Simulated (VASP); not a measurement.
# PdSO in VASP: a series of runs

Aim: see how the results for PdSO move with the level of theory and the settings. Levels: LDA, PBEsol, PBE. Tasks: single point.

All numbers are computed with VASP 6.6.1; they aren't measurements. Logs are shortened: lines on timing, memory, paths and dates and some standing lists are left out, and cuts for length are marked.

### Step 1. The cell of the first run

The cell holds a slab with vacuum, 3 atoms: a = 3.750 Å, b = 3.750 Å, c = 29.564 Å, α = 90.00°, β = 90.00°, γ = 120.00°.

### Step 2. Single point, LDA

Contents of INCAR:

```
SYSTEM = PdSO
PREC     = Accurate       ! precision mode
ENCUT    = 520            ! plane-wave cutoff, eV
EDIFF    = 1E-6           ! SCF threshold, eV
ISMEAR   = -1             ! smearing method
SIGMA    = 0.02           ! smearing width, eV
LREAL    = .False.        ! projectors in reciprocal space
LASPH    = .True.         ! aspherical terms in the spheres
NELM     = 60             ! most SCF steps
ALGO     = Normal         ! electronic algorithm
ISIF     = 2              ! what is computed and relaxed
LWAVE    = .False.        ! write WAVECAR
LCHARG   = .False.        ! write CHGCAR
LDIPOL   = .True.       
IDIPOL   = 3            
DIPOL    = 0.5 0.5 0.304
GGA      = CA             ! functional
NBANDS   = 18             ! bands
```

Contents of KPOINTS:

```
regular mesh
0
Gamma
  12 12 1
  0 0 0
```

Contents of POSCAR:

```
PdSO
1.0
    3.7503593531      0.0000000000      0.0000000000
   -1.8751796765      3.2479064731      0.0000000000
    0.0000000000      0.0000000000     29.5638845584
Pd O S
1 1 1
Direct
    0.3333333333      0.6666666667      0.3029619249
    0.6666666667      0.3333333333      0.3325195687
    0.6666666667      0.3333333333      0.2777949720
```

Potentials or basis: VASP PAW LDA potentials, release 64 (Pd, O, S).

The run is started by

```console
$ cat potpaw_LDA.64/Pd/POTCAR potpaw_LDA.64/O/POTCAR potpaw_LDA.64/S/POTCAR > POTCAR
$ mpirun -np 1 vasp_std > vasp.out
```

OUTCAR:

```text
SYSTEM = PdSO
   PREC = Accurate
   ENCUT = 520
   EDIFF = 1E-6
   ISMEAR = -1
   LREAL = .False.
   LASPH = .True.
   NELM = 60
   ISIF = 2
   GGA = CA

 ion  position               nearest neighbor table
   1  0.333  0.667  0.303-   3 2.29   3 2.29   3 2.29   2 2.33   2 2.33   2 2.33
   2  0.667  0.333  0.333-   3 1.62   1 2.33   1 2.33   1 2.33
   3  0.667  0.333  0.278-   2 1.62   1 2.29   1 2.29   1 2.29

  LATTYP: Found a hexagonal cell.
 ALAT       =     3.7503593531
 C/A-ratio  =     7.8829471458

  Lattice vectors:

 A1 = (   3.7503593531,   0.0000000000,   0.0000000000)
 A2 = (  -1.8751796765,   3.2479064731,   0.0000000000)
 A3 = (   0.0000000000,   0.0000000000,  29.5638845584)

Analysis of symmetry for initial positions (statically):
=====================================================================
 Subroutine PRICEL returns:
 Original cell was already a primitive cell.

 Routine SETGRP: Setting up the symmetry group for a
 hexagonal supercell.

 Subroutine GETGRP returns: Found  6 space group operations
 (whereof  6 operations were pure point group operations)
 out of a pool of 24 trial point group operations.

The static configuration has the point symmetry C_3v.

Analysis of symmetry for dynamics (positions and initial velocities):
=====================================================================
 Subroutine PRICEL returns:
 Original cell was already a primitive cell.

 Routine SETGRP: Setting up the symmetry group for a
 hexagonal supercell.

 Subroutine GETGRP returns: Found  6 space group operations
 (whereof  6 operations were pure point group operations)
 out of a pool of 24 trial point group operations.

The dynamic configuration has the point symmetry C_3v.

 Subroutine INISYM returns: Found  6 space group operations
 (whereof  6 operations are pure point group operations),
 and found     1 'primitive' translations

----------------------------------------------------------------------------------------

                                     Primitive cell

  volume of cell :     360.1123

  direct lattice vectors                    reciprocal lattice vectors
     3.750359353  0.000000000  0.000000000     0.266641115  0.153945320  0.000000000
    -1.875179676  3.247906473  0.000000000     0.000000000  0.307890639  0.000000000
     0.000000000  0.000000000 29.563884558     0.000000000  0.000000000  0.033825054

  length of vectors
     3.750359353  3.750359353 29.563884558     0.307890639  0.307890639  0.033825054

  position of ions in fractional coordinates (direct lattice)
     0.333333333  0.666666667  0.302961925
     0.666666667  0.333333333  0.332519569
     0.666666667  0.333333333  0.277794972

  ion indices of the primitive-cell ions
   primitive index   ion index
                 1           1
                 2           2
                 3           3

----------------------------------------------------------------------------------------

 KPOINTS: regular mesh

Automatic generation of k-mesh.
 Grid dimensions read from file:
 generate k-points for:   12   12    1

 Generating k-lattice:

  Cartesian coordinates                     Fractional coordinates (reciprocal lattice)
     0.022220093  0.012828777  0.000000000     0.083333333  0.000000000  0.000000000
     0.000000000  0.025657553  0.000000000     0.000000000  0.083333333  0.000000000
     0.000000000  0.000000000  0.033825054     0.000000000  0.000000000  1.000000000

  Length of vectors
     0.025657553  0.025657553  0.033825054

  Shift w.r.t. Gamma in fractional coordinates (k-lattice)
     0.000000000  0.000000000  0.000000000

 Subroutine IBZKPT returns following result:
 ===========================================

 Found     19 irreducible k-points:

 Following reciprocal coordinates:
            Coordinates               Weight
  0.000000  0.000000  0.000000      1.000000
  0.083333  0.000000  0.000000      6.000000
  0.166667  0.000000  0.000000      6.000000
  0.250000  0.000000  0.000000      6.000000
  0.333333  0.000000  0.000000      6.000000
  0.416667  0.000000  0.000000      6.000000
[... 11 lines left out ...]
  0.333333  0.250000  0.000000     12.000000
  0.333333  0.333333  0.000000      2.000000
   k-points           NKPTS =     19   k-points in BZ     NKDIM =     19   number of bands    NBANDS=     18
   number of dos      NEDOS =    301   number of ions     NIONS =      3
   total plane-waves  NPLWV = 175616
   dimension x,y,z NGX =    28 NGY =   28 NGZ =  224
   dimension x,y,z NGXF=    56 NGYF=   56 NGZF=  448
   ions per type =               1   1   1
   NGX,Y,Z   is equivalent  to a cutoff of  12.41, 12.41, 12.60 a.u.
   NGXF,Y,Z  is equivalent  to a cutoff of  24.82, 24.82, 25.19 a.u.
 SYSTEM =  PdSO
   PREC   = accura    normal or accurate (medium, high low for compatibility)
   ISTART =      0    job   : 0-new  1-cont  2-samecut
   ICHARG =      2    charge: 1-file 2-atom 10-const
   ISPIN  =      1    spin polarized calculation?
   LNONCOLLINEAR =      F non collinear calculations
   LSORBIT =      F    spin-orbit coupling
   LASPH  =      T    aspherical Exc in radial PAW
   ENCUT  =  520.0 eV  38.22 Ry    6.18 a.u.   6.97  6.97 54.97*2*pi/ulx,y,z
   NELM   =     60;   NELMIN=  2; NELMDL= -5     # of ELM steps
   EDIFF  = 0.1E-05   stopping-criterion for ELM
   LREAL  =      F    real-space projection
   EDIFFG = 0.1E-04   stopping-criterion for IOM
   NSW    =      0    number of steps for IOM
   IBRION =     -1    ionic relax: 0-MD 1-quasi-New 2-CG
   NFREE  =      0    steps in history (QN), initial steepest desc. (CG)
   ISIF   =      2    stress and relaxation
   ISYM   =      2    0-nonsym 1-usesym 2-fastsym
   POTIM  = 0.5000    time-step for ionic-motion
   TEBEG  =    0.0;   TEEND  =   0.0 temperature during run
   PSTRESS=    0.0 pullay stress
   NELECT =      22.0000    total number of electrons
   NUPDOWN=      -1.0000    fix difference up-down
   EMIN   =  10.00;   EMAX   =-10.00  energy-range for DOS
   EFERMI =   0.00;   METHOD = LEGACY
   ISMEAR =    -1;   SIGMA  =   0.02  broadening in eV -4-tet -1-fermi 0-gaus
   EFERMI_NEDOS =   21; number of points for ismear=-14 and -15
   IALGO  =     38    algorithm
   IMIX   =      4    mixing-type and parameters
     AMIX     =   0.40;   BMIX     =  1.00
     AMIX_MAG =   1.60;   BMIX_MAG =  1.00
  volume/ion in A,a.u.               =     120.04       810.05
  Fermi-wavevector in a.u.,A,eV,Ry     =   0.644767  1.218434  5.656283  0.415725
  Thomas-Fermi vector in A             =   1.712204
   LORBIT       =      0    0 simple, 1 ext, 2 COOP (PROOUT), +10 PAW based schemes
   GGA     = CA    functional components
   LHFCALC =     F    Hartree Fock is set to
   AEXX    =    0.0000 exact exchange contribution
   IVDW    =     0    specifies the selected vdW correction
   LEPSILON=     F    determine dielectric tensor
   LRPA    =     F    only Hartree local field effects (RPA)
 non-spin polarized calculation
  energy-cutoff  :      520.00
  volume of cell :      360.11
 maximum number of plane-waves:      9728
 NGX is ok and might be reduce to    28
   NGX = 13   NGY = 13   NGZ =109

 dipolmoment           0.000000      0.000000     -0.000002 electrons x Angstroem

 number of electron      21.9999995 magnetization

 dipolmoment           0.000000      0.000000      0.096537 electrons x Angstroem

 Free energy of the ion-electron system (eV)
  ---------------------------------------------------
  ext. energy  EPLUGINS =         0.00000000
  ---------------------------------------------------
  free energy    TOTEN  =       -16.73760585 eV

  energy without entropy =      -16.73749912  energy(sigma->0) =      -16.73755249

 E-fermi :  -3.0501     XC(G=0):  -1.8009

 val. band max:       -3.1207902642   @ k =   0.0000   0.0000   0.0000
 cond. band min:      -2.9357502377   @ k =   0.1667   0.1667   0.0000
 fundamental gap:      0.1850400265
 Fermi energy:        -3.0501047419

 k-point     1 :       0.0000    0.0000    0.0000
  band No.  band energies     occupation
      1     -25.1818      2.00000
      2     -16.6253      2.00000
      3     -11.1282      2.00000
      4     -11.1282      2.00000
      5     -10.2906      2.00000
      6      -7.6583      2.00000
[... 10 lines left out ...]
     17       1.4658      0.00000
     18       2.0182      0.00000

 k-point     2 :       0.0833    0.0000    0.0000
  band No.  band energies     occupation
      1     -25.1704      2.00000
      2     -16.6114      2.00000
      3     -11.1684      2.00000
      4     -11.0801      2.00000
      5     -10.2519      2.00000
      6      -7.6997      2.00000
[... 10 lines left out ...]
     17       1.6027      0.00000
     18       2.1073      0.00000

 k-point     3 :       0.1667    0.0000    0.0000
  band No.  band energies     occupation
      1     -25.1392      2.00000
      2     -16.5724      2.00000
      3     -11.2575      2.00000
      4     -10.9427      2.00000
      5     -10.1540      2.00000
      6      -7.8073      2.00000
[... 10 lines left out ...]
     17       1.9508      0.00000
     18       2.3726      0.00000

 k-point     4 :       0.2500    0.0000    0.0000
  band No.  band energies     occupation
      1     -25.0967      2.00000
      2     -16.5170      2.00000
      3     -11.3391      2.00000
      4     -10.7381      2.00000
      5     -10.0307      2.00000
      6      -7.9427      2.00000
[... 10 lines left out ...]
     17       2.3249      0.00000
     18       2.8061      0.00000

 k-point     5 :       0.3333    0.0000    0.0000
  band No.  band energies     occupation
      1     -25.0543      2.00000
      2     -16.4589      2.00000
      3     -11.3781      2.00000
      4     -10.5082      2.00000
      5      -9.9155      2.00000
      6      -8.0675      2.00000
[... 10 lines left out ...]
     17       2.7751      0.00000
     18       3.3061      0.00000

 k-point     6 :       0.4167    0.0000    0.0000
  band No.  band energies     occupation
      1     -25.0233      2.00000
      2     -16.4146      2.00000
      3     -11.3774      2.00000
      4     -10.3182      2.00000
      5      -9.8381      2.00000
      6      -8.1534      2.00000
[... 202 lines left out ...]
 k-point    16 :       0.4167    0.1667    0.0000
  band No.  band energies     occupation
      1     -25.0026      2.00000
      2     -16.3839      2.00000
      3     -11.2108      2.00000
      4     -10.3194      2.00000
      5      -9.7705      2.00000
      6      -8.4954      2.00000
[... 10 lines left out ...]
     17       4.4272      0.00000
     18       4.6559      0.00000

 k-point    17 :       0.2500    0.2500    0.0000
  band No.  band energies     occupation
      1     -25.0124      2.00000
      2     -16.3984      2.00000
      3     -11.1916      2.00000
      4     -10.4160      2.00000
      5      -9.7885      2.00000
      6      -8.5081      2.00000
[... 10 lines left out ...]
     17       3.5719      0.00000
     18       4.1049      0.00000

 k-point    18 :       0.3333    0.2500    0.0000
  band No.  band energies     occupation
      1     -24.9971      2.00000
      2     -16.3758      2.00000
      3     -11.0831      2.00000
      4     -10.3934      2.00000
      5      -9.7511      2.00000
      6      -8.6154      2.00000
[... 10 lines left out ...]
     17       4.2511      0.00000
     18       4.4522      0.00000

 k-point    19 :       0.3333    0.3333    0.0000
  band No.  band energies     occupation
      1     -24.9916      2.00000
      2     -16.3675      2.00000
      3     -10.9895      2.00000
      4     -10.4328      2.00000
      5      -9.7380      2.00000
      6      -8.6755      2.00000
[... 10 lines left out ...]
     17       4.5612      0.00000
     18       5.1790      0.00000

------------------------ aborting loop because EDIFF is reached ----------------------------------------

 vacuum level on the upper side and lower side of the slab       (xc-potential included)         0.698        -0.711

  FORCE on cell =-STRESS in cart. coord.  units (eV):
  Direction    XX          YY          ZZ          XY          YZ          ZX
  --------------------------------------------------------------------------------------
  -------------------------------------------------------------------------------------
  Total        0.0182089      0.0182089     -0.1027037      0.0000000      0.0000000      0.0000000
  in kB        0.0810132      0.0810132     -0.4569396      0.0000000      0.0000000      0.0000000
  external PRESSURE =      -0.0983044 kB  Pullay stress =       0.0000000 kB

 VOLUME and BASIS-vectors are now :
 -----------------------------------------------------------------------------
  energy-cutoff  :      520.00
  volume of cell :      360.11
      direct lattice vectors                 reciprocal lattice vectors
     3.750359353  0.000000000  0.000000000     0.266641115  0.153945320  0.000000000
    -1.875179676  3.247906473  0.000000000     0.000000000  0.307890639  0.000000000
     0.000000000  0.000000000 29.563884558     0.000000000  0.000000000  0.033825054

 POSITION                                       TOTAL-FORCE (eV/Angst)
 -----------------------------------------------------------------------------------
     -0.00000      2.16527      8.95673        -0.000000      0.000000      0.027712
      1.87518      1.08264      9.83057         0.000000     -0.000000     -0.049926
      1.87518      1.08264      8.21270         0.000000      0.000000      0.022214
 -----------------------------------------------------------------------------------
    total drift:                               -0.000001      0.000001     -0.000219

  FREE ENERGIE OF THE ION-ELECTRON SYSTEM (eV)
  ---------------------------------------------------
  free  energy   TOTEN  =       -16.7376058534 eV

  energy  without entropy=      -16.7374991179  energy(sigma->0) =      -16.73755249

 vacuum level on the upper side and lower side of the slab         2.112         0.678
```

It took 88 s on 1 thread of Intel Xeon 6975P-C (Granite Rapids), shared host; peak memory 0.42 GiB.

Results:

| Item | Value |
| --- | --- |
| Free energy | -16.7376 eV |
| Largest force | 0.050 eV/Å |
| Band gap on the k mesh | 0.18 eV (least direct gap 0.59 eV) |

Forces on the atoms (eV/Å):
```
Pd   0.000  0.000  0.028
O    0.000  0.000 -0.050
S    0.000  0.000  0.022
```

Levels at points of the mesh, in eV from the valence-band top:
```csv
k point,band 8,band 9,band 10,band 11,band 12,band 13,band 14,band 15
"(0.00, 0.00, 0.00)",-3.04,-1.66,-1.66,0.00,0.59,0.59,2.62,3.91
"(0.50, 0.00, 0.00)",-3.63,-3.18,-2.76,-1.72,0.39,1.94,4.78,5.73
```

(Part 1 of 2 ends here.)

The gap in the log of VASP goes by the Fermi energy; the results here count the filled bands.